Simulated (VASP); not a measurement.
# CoO (P1) in VASP: single point with PBE+U

Aim: the single point of CoO with PBE+U.

Program: VASP 6.6.1. These are calculated values, not measurements. Logs are shortened: lines on timing, memory, paths and dates and some standing lists are left out, and cuts for length are marked.

### Step 1. The cell of the first run

The typed cell holds 4 atoms: a = 5.217 Å, b = 5.217 Å, c = 5.217 Å, α = 33.56°, β = 33.56°, γ = 33.56°.

### Step 2. Single point, PBE+U, collinear spin, antiferromagnetic start

Input file INCAR:

```
SYSTEM = CoO
  PREC = Accurate
  ENCUT = 600
  EDIFF = 1E-6
  ISMEAR = -1
  SIGMA = 0.1
  LREAL = .False.
  LASPH = .True.
  NELM = 200
  ALGO = Normal
  ISIF = 2
  LWAVE = .False.
  LCHARG = .False.
  ISPIN = 2
  MAGMOM = -0.89 0.89 0 0.01
  LORBIT = 11
  LMAXMIX = 4
  LDAU = .True.
  LDAUTYPE = 2
  LDAUL = 2 -1
  LDAUU = 4 0
  LDAUJ = 0 0
  LDAUPRINT = 1
  GGA = PE
  NBANDS = 27
  GGA_COMPAT = .False.
```

Input file KPOINTS:

```
Automatic mesh
0
Gamma
  2 2 2
  0 0 0
```

Input file POSCAR:

```
CoO
1.0
    4.2600000000      2.1300000000      2.1300000000
    2.1300000000      4.2600000000      2.1300000000
    2.1300000000      2.1300000000      4.2600000000
Co O
2 2
Direct
    0.0074438700     -0.0078135200      0.0037758700
    0.4945282000      0.5077814300      0.4922700900
    0.2560718600      0.2529016100      0.2557174800
    0.7579970600      0.7458354400      0.7474092400
```

Potentials or basis: VASP PAW PBE potentials, release 64 (Co, O).

The run is started by

```console
> cat potpaw_PBE.64/Co/POTCAR potpaw_PBE.64/O/POTCAR > POTCAR
> mpirun -np 1 vasp_std > vasp.out
```

OUTCAR:

```text
SYSTEM = CoO
   PREC = Accurate
   ENCUT = 600
   EDIFF = 1E-6
   ISMEAR = -1
   LREAL = .False.
   LASPH = .True.
   NELM = 200
   ISIF = 2
   ISPIN = 2
   LORBIT = 11
   GGA = PE

 ion  position               nearest neighbor table
   1  0.007  0.992  0.004-   3 2.08   3 2.10   3 2.11   4 2.11   4 2.13   4 2.13   2 2.95   2 2.99
                             2 2.99   2 3.03   2 3.04   2 3.08
   2  0.495  0.508  0.492-   4 2.09   4 2.11   4 2.14   3 2.16   3 2.20   3 2.20   1 2.95   1 2.99
                             1 2.99   1 3.03   1 3.04   1 3.08
   3  0.256  0.253  0.256-   1 2.08   1 2.10   1 2.11   2 2.16   2 2.20   2 2.20
   4  0.758  0.746  0.747-   2 2.09   2 2.11   1 2.11   1 2.13   1 2.13   2 2.14

  LATTYP: Found a trigonal (rhomboedric) cell.
 ALAT       =     5.2174131521
 COS(alpha) =     0.8333333333

  Lattice vectors:

 A1 = (   4.2600000000,   2.1300000000,   2.1300000000)
 A2 = (   2.1300000000,   4.2600000000,   2.1300000000)
 A3 = (   2.1300000000,   2.1300000000,   4.2600000000)

Analysis of symmetry for initial positions (statically):
=====================================================================
 Subroutine PRICEL returns:
 Original cell was already a primitive cell.

 Routine SETGRP: Setting up the symmetry group for a
 trigonal (rhombohedral) supercell.

 Subroutine GETGRP returns: Found  1 space group operations
 (whereof  1 operations were pure point group operations)
 out of a pool of 12 trial point group operations.

The static configuration has the point symmetry C_1 .

Analysis of symmetry for dynamics (positions and initial velocities):
=====================================================================
 Subroutine PRICEL returns:
 Original cell was already a primitive cell.

 Routine SETGRP: Setting up the symmetry group for a
 trigonal (rhombohedral) supercell.

 Subroutine GETGRP returns: Found  1 space group operations
 (whereof  1 operations were pure point group operations)
 out of a pool of 12 trial point group operations.

The dynamic configuration has the point symmetry C_1 .

Analysis of structural, dynamic, and magnetic symmetry:
=====================================================================
 Subroutine PRICEL returns:
 Original cell was already a primitive cell.

 Routine SETGRP: Setting up the symmetry group for a
 trigonal (rhombohedral) supercell.

 Subroutine GETGRP returns: Found  1 space group operations
 (whereof  1 operations were pure point group operations)
 out of a pool of 12 trial point group operations.

The overall configuration has the point symmetry C_1 .

 Subroutine INISYM returns: Found  1 space group operations
 (whereof  1 operations are pure point group operations),
 and found     1 'primitive' translations

----------------------------------------------------------------------------------------

                                     Primitive cell

  volume of cell :      38.6544

  direct lattice vectors                    reciprocal lattice vectors
     4.260000000  2.130000000  2.130000000     0.352112676 -0.117370892 -0.117370892
     2.130000000  4.260000000  2.130000000    -0.117370892  0.352112676 -0.117370892
     2.130000000  2.130000000  4.260000000    -0.117370892 -0.117370892  0.352112676

  length of vectors
     5.217413152  5.217413152  5.217413152     0.389275210  0.389275210  0.389275210

  position of ions in fractional coordinates (direct lattice)
     0.007443870  0.992186480  0.003775870
     0.494528200  0.507781430  0.492270090
     0.256071860  0.252901610  0.255717480
     0.757997060  0.745835440  0.747409240

  ion indices of the primitive-cell ions
   primitive index   ion index
                 1           1
                 2           2
                 3           3
                 4           4

----------------------------------------------------------------------------------------

 KPOINTS: Automatic mesh

Automatic generation of k-mesh.
 Grid dimensions read from file:
 generate k-points for:    2    2    2

 Generating k-lattice:

  Cartesian coordinates                     Fractional coordinates (reciprocal lattice)
     0.176056338 -0.058685446 -0.058685446     0.500000000 -0.000000000 -0.000000000
    -0.058685446  0.176056338 -0.058685446    -0.000000000  0.500000000 -0.000000000
    -0.058685446 -0.058685446  0.176056338     0.000000000  0.000000000  0.500000000

  Length of vectors
     0.194637605  0.194637605  0.194637605

[... 76 lines left out ...]
   NGX = 21   NGY = 21   NGZ = 21

 number of electron      30.0000003 magnetization      -0.0003364

atom =   1  type =  1  l = 2

 onsite density matrix

spin component  1

  0.6259 -0.2921 -0.1417 -0.2940  0.0030
 -0.2921  0.6239  0.0739 -0.2914 -0.1284
 -0.1417  0.0739  0.2089  0.0683 -0.0004
 -0.2940 -0.2914  0.0683  0.6266  0.1250
  0.0030 -0.1284 -0.0004  0.1250  0.2096

spin component  2

  0.9694  0.0008  0.0002  0.0008 -0.0002
  0.0008  0.9696 -0.0001  0.0008  0.0003
  0.0002 -0.0001  1.0120  0.0001  0.0005
  0.0008  0.0008  0.0001  0.9693 -0.0003
 -0.0002  0.0003  0.0005 -0.0003  1.0113

 occupancies and eigenvectors

  o =  0.0405  v = -0.5775 -0.5779  0.0018 -0.5767 -0.0023  0.0000  0.0000  0.0000  0.0000  0.0000      0.0000  0.0000  0.0000  0.0000  0.0000  0.0000  0.0000  0.0000  0.0000  0.0000
  o =  0.1660  v = -0.0932  0.1900 -0.4646 -0.1020  0.8538  0.0000  0.0000  0.0000  0.0000  0.0000      0.0000  0.0000  0.0000  0.0000  0.0000  0.0000  0.0000  0.0000  0.0000  0.0000
  o =  0.1695  v =  0.1601 -0.0043  0.8563 -0.1552  0.4658  0.0000  0.0000  0.0000  0.0000  0.0000      0.0000  0.0000  0.0000  0.0000  0.0000  0.0000  0.0000  0.0000  0.0000  0.0000
  o =  0.9594  v = -0.0675 -0.6513  0.0140  0.7195  0.2311  0.0000  0.0000  0.0000  0.0000  0.0000      0.0000  0.0000  0.0000  0.0000  0.0000  0.0000  0.0000  0.0000  0.0000  0.0000
  o =  0.9595  v =  0.7922 -0.4535 -0.2251 -0.3397  0.0243  0.0000  0.0000  0.0000  0.0000  0.0000      0.0000  0.0000  0.0000  0.0000  0.0000  0.0000  0.0000  0.0000  0.0000  0.0000
  o =  0.9685  v =  0.0000  0.0000  0.0000  0.0000  0.0000 -0.5783 -0.1628  0.0004  0.7994  0.0037      0.0000  0.0000  0.0000  0.0000  0.0000  0.0000  0.0000  0.0000  0.0000  0.0000
  o =  0.9687  v =  0.0000  0.0000  0.0000  0.0000  0.0000 -0.5954  0.7540  0.0057 -0.2772 -0.0096      0.0000  0.0000  0.0000  0.0000  0.0000  0.0000  0.0000  0.0000  0.0000  0.0000
  o =  0.9710  v =  0.0000  0.0000  0.0000  0.0000  0.0000  0.5577  0.6363 -0.0024  0.5330  0.0025      0.0000  0.0000  0.0000  0.0000  0.0000  0.0000  0.0000  0.0000  0.0000  0.0000
  o =  1.0110  v =  0.0000  0.0000  0.0000  0.0000  0.0000 -0.0068  0.0068 -0.4765 -0.0074  0.8791      0.0000  0.0000  0.0000  0.0000  0.0000  0.0000  0.0000  0.0000  0.0000  0.0000
  o =  1.0123  v =  0.0000  0.0000  0.0000  0.0000  0.0000  0.0020  0.0006  0.8791 -0.0011  0.4765      0.0000  0.0000  0.0000  0.0000  0.0000  0.0000  0.0000  0.0000  0.0000  0.0000

atom =   2  type =  1  l = 2

 onsite density matrix

spin component  1

  0.9689  0.0009 -0.0003  0.0010  0.0003
  0.0009  0.9688  0.0003  0.0011 -0.0004
 -0.0003  0.0003  1.0069 -0.0001 -0.0006
  0.0010  0.0011 -0.0001  0.9691  0.0003
  0.0003 -0.0004 -0.0006  0.0003  1.0075

spin component  2

  0.6195 -0.2957 -0.1418 -0.2928 -0.0045
 -0.2957  0.6305  0.0678 -0.2900 -0.1201
 -0.1418  0.0678  0.2018  0.0755  0.0007
 -0.2928 -0.2900  0.0755  0.6275  0.1247
 -0.0045 -0.1201  0.0007  0.1247  0.2030

 occupancies and eigenvectors

  o =  0.0400  v =  0.0000  0.0000  0.0000  0.0000  0.0000  0.5839  0.5741  0.0033  0.5740  0.0002      0.0000  0.0000  0.0000  0.0000  0.0000  0.0000  0.0000  0.0000  0.0000  0.0000
  o =  0.1604  v =  0.0000  0.0000  0.0000  0.0000  0.0000 -0.1547 -0.0082 -0.8191  0.1705 -0.5254      0.0000  0.0000  0.0000  0.0000  0.0000  0.0000  0.0000  0.0000  0.0000  0.0000
  o =  0.1646  v =  0.0000  0.0000  0.0000  0.0000  0.0000  0.0927 -0.1788  0.5279  0.0817 -0.8210      0.0000  0.0000  0.0000  0.0000  0.0000  0.0000  0.0000  0.0000  0.0000  0.0000
  o =  0.9586  v =  0.0000  0.0000  0.0000  0.0000  0.0000  0.7846 -0.4918 -0.2215 -0.3050  0.0229      0.0000  0.0000  0.0000  0.0000  0.0000  0.0000  0.0000  0.0000  0.0000  0.0000
  o =  0.9587  v =  0.0000  0.0000  0.0000  0.0000  0.0000 -0.1047 -0.6297  0.0368  0.7361  0.2221      0.0000  0.0000  0.0000  0.0000  0.0000  0.0000  0.0000  0.0000  0.0000  0.0000
  o =  0.9678  v =  0.2452 -0.8166  0.0088  0.5223 -0.0145  0.0000  0.0000  0.0000  0.0000  0.0000      0.0000  0.0000  0.0000  0.0000  0.0000  0.0000  0.0000  0.0000  0.0000  0.0000
  o =  0.9680  v =  0.7929 -0.1410  0.0055 -0.5928 -0.0020  0.0000  0.0000  0.0000  0.0000  0.0000      0.0000  0.0000  0.0000  0.0000  0.0000  0.0000  0.0000  0.0000  0.0000  0.0000
  o =  0.9709  v =  0.5578  0.5596  0.0021  0.6129 -0.0028  0.0000  0.0000  0.0000  0.0000  0.0000      0.0000  0.0000  0.0000  0.0000  0.0000  0.0000  0.0000  0.0000  0.0000  0.0000
  o =  1.0066  v =  0.0033 -0.0005 -0.8631 -0.0018 -0.5050  0.0000  0.0000  0.0000  0.0000  0.0000      0.0000  0.0000  0.0000  0.0000  0.0000  0.0000  0.0000  0.0000  0.0000  0.0000
  o =  1.0079  v = -0.0096  0.0125  0.5049 -0.0083 -0.8630  0.0000  0.0000  0.0000  0.0000  0.0000      0.0000  0.0000  0.0000  0.0000  0.0000  0.0000  0.0000  0.0000  0.0000  0.0000

 number of electron      30.0000003 magnetization       0.0000540

 Free energy of the ion-electron system (eV)
  ---------------------------------------------------
  ext. energy  EPLUGINS =         0.00000000
  ---------------------------------------------------
  free energy    TOTEN  =       -23.44401834 eV

  energy without entropy =      -23.44401071  energy(sigma->0) =      -23.44401453

 E-fermi :   8.1464     XC(G=0): -12.3098

 val. band max:        6.9064726276   @ k =   0.0000   0.5000   0.5000
 cond. band min:       9.3019809921   @ k =   0.0000   0.0000   0.0000
 fundamental gap:      2.3955083645
 Fermi energy:         8.1463862697

 spin component 1

 k-point     1 :       0.0000    0.0000    0.0000
  band No.  band energies     occupation
      1     -11.7676      1.00000
      2     -10.4386      1.00000
      3      -0.0795      1.00000
      4       1.5033      1.00000
      5       1.5443      1.00000
      6       3.0477      1.00000
[... 229 lines left out ...]
     26      23.8207      0.00000
     27      27.6886      0.00000
 Fermi energy:         8.1463862697

 spin component 2

 k-point     1 :       0.0000    0.0000    0.0000
  band No.  band energies     occupation
      1     -11.7671      1.00000
      2     -10.4476      1.00000
      3      -0.0994      1.00000
      4       1.4988      1.00000
      5       1.5200      1.00000
      6       3.3407      1.00000
[... 229 lines left out ...]
     26      23.8100      0.00000
     27      27.6494      0.00000

------------------------ aborting loop because EDIFF is reached ----------------------------------------

  FORCE on cell =-STRESS in cart. coord.  units (eV):
  Direction    XX          YY          ZZ          XY          YZ          ZX
  --------------------------------------------------------------------------------------
  -------------------------------------------------------------------------------------
  Total        0.5498522      0.4939927      0.5665969     -0.9806455     -0.9829914     -0.9935101
  in kB       22.7907039     20.4753962     23.4847500    -40.6465624    -40.7437978    -41.1797846
  external PRESSURE =      22.2502834 kB  Pullay stress =       0.0000000 kB

 VOLUME and BASIS-vectors are now :
 -----------------------------------------------------------------------------
  energy-cutoff  :      600.00
  volume of cell :       38.65
      direct lattice vectors                 reciprocal lattice vectors
     4.260000000  2.130000000  2.130000000     0.352112676 -0.117370892 -0.117370892
     2.130000000  4.260000000  2.130000000    -0.117370892  0.352112676 -0.117370892
     2.130000000  2.130000000  4.260000000    -0.117370892 -0.117370892  0.352112676

 POSITION                                       TOTAL-FORCE (eV/Angst)
 -----------------------------------------------------------------------------------
      2.15311      4.25061      2.14530        -0.151953      0.011121     -0.174130
      4.23680      4.26503      4.23199         0.437391      0.134317      0.374835
      2.17422      2.16747      2.17347        -0.348231     -0.359036     -0.364191
      6.40968      6.38377      6.38713         0.062793      0.213598      0.163486
 -----------------------------------------------------------------------------------
    total drift:                               -0.000041     -0.000113     -0.000169

  FREE ENERGIE OF THE ION-ELECTRON SYSTEM (eV)
  ---------------------------------------------------
  free  energy   TOTEN  =       -23.4440183407 eV

  energy  without entropy=      -23.4440107141  energy(sigma->0) =      -23.44401453

 total charge

# of ion       s       p       d       tot
------------------------------------------
    1        0.281   0.377   7.200   7.858
    2        0.270   0.349   7.179   7.799
    3        1.536   3.481   0.000   5.017
    4        1.536   3.494   0.000   5.029
--------------------------------------------------
tot          3.623   7.701  14.379  25.703

 magnetization (x)

# of ion       s       p       d       tot
------------------------------------------
    1       -0.016  -0.002  -2.635  -2.652
    2        0.015   0.002   2.637   2.655
    3       -0.001  -0.014   0.000  -0.015
    4       -0.001   0.014   0.000   0.014
--------------------------------------------------
tot         -0.002   0.000   0.002   0.000
```

Wall time 2.7 min (1 thread of Intel Xeon 8481C, shared host); peak memory 0.32 GiB.

Results:

* Free energy: -23.4440 eV
* Pressure: 2.2 GPa
* Largest force: 0.619 eV/Å
* Band gap on the k mesh: 2.40 eV
* Net moment: 0.00 μB per cell
* Site moments: Co -2.65, +2.65; O -0.01, +0.01 μB
* Valence electrons inside the program's atomic spheres: Co 7.86, 7.80; O 5.02, 5.03

Forces on the atoms (eV/Å):
```
Co  -0.152  0.011 -0.174
Co   0.437  0.134  0.375
O   -0.348 -0.359 -0.364
O    0.063  0.214  0.163
```

Levels at points of the mesh, in eV from the valence-band top:
Spin up:
| k point | band 11 | band 12 | band 13 | band 14 | band 15 | band 16 | band 17 | band 18 | band 19 | band 20 |
| --- | --- | --- | --- | --- | --- | --- | --- | --- | --- | --- |
| (0.00, 0.00, 0.00) | -1.51 | -1.49 | -1.42 | -1.25 | -1.22 | 2.40 | 3.02 | 4.17 | 4.18 | 6.30 |
| (0.50, 0.00, 0.00) | -2.35 | -1.31 | -1.07 | -0.84 | -0.40 | 3.20 | 3.98 | 4.02 | 8.12 | 8.58 |
| (0.00, 0.50, 0.00) | -2.33 | -1.32 | -1.09 | -0.81 | -0.39 | 3.20 | 3.97 | 4.01 | 8.10 | 8.61 |
| (0.00, 0.00, 0.50) | -2.32 | -1.34 | -1.08 | -0.83 | -0.39 | 3.20 | 3.97 | 4.01 | 8.09 | 8.61 |
| (0.50, 0.50, 0.00) | -2.73 | -1.76 | -1.04 | -0.91 | -0.02 | 3.21 | 4.20 | 4.34 | 6.33 | 7.24 |
| (0.50, 0.00, 0.50) | -2.71 | -1.76 | -1.04 | -0.91 | -0.01 | 3.21 | 4.20 | 4.34 | 6.32 | 7.24 |
| (0.00, 0.50, 0.50) | -2.74 | -1.76 | -1.03 | -0.89 | -0.05 | 3.21 | 4.22 | 4.35 | 6.33 | 7.23 |
| (0.50, 0.50, 0.50) | -2.52 | -1.46 | -1.45 | -0.39 | -0.35 | 2.73 | 3.99 | 4.01 | 4.90 | 5.44 |
Spin down:
```tsv
k point	band 12	band 13	band 14	band 15	band 16	band 17	band 18	band 19
(0.00, 0.00, 0.00)	-1.52	-1.39	-0.95	-0.90	2.40	2.76	3.82	3.84
(0.50, 0.00, 0.00)	-1.36	-1.09	-0.63	-0.46	3.03	3.66	3.69	8.16
(0.00, 0.50, 0.00)	-1.36	-1.03	-0.65	-0.48	3.04	3.67	3.72	8.20
(0.00, 0.00, 0.50)	-1.34	-1.06	-0.65	-0.47	3.02	3.66	3.70	8.20
(0.50, 0.50, 0.00)	-1.66	-1.13	-0.80	-0.03	3.02	3.92	4.04	6.36
(0.50, 0.00, 0.50)	-1.65	-1.13	-0.80	-0.04	3.04	3.93	4.05	6.35
(0.00, 0.50, 0.50)	-1.66	-1.14	-0.82	0.00	3.03	3.91	4.02	6.36
(0.50, 0.50, 0.50)	-1.66	-1.63	-0.13	-0.09	2.50	3.62	3.64	5.07
```

Eigenvalues of the final occupation matrices:
| site | spin | trace | eigenvalues |
| --- | --- | --- | --- |
| site 1 d | 1 | 2.29 | 0.04 0.17 0.17 0.96 0.96 |
| site 1 d | 2 | 4.93 | 0.97 0.97 0.97 1.01 1.01 |
| site 2 d | 1 | 4.92 | 0.97 0.97 0.97 1.01 1.01 |
| site 2 d | 2 | 2.28 | 0.04 0.16 0.16 0.96 0.96 |

Caveat: the k points lie up to 1.22 Å⁻¹ apart.
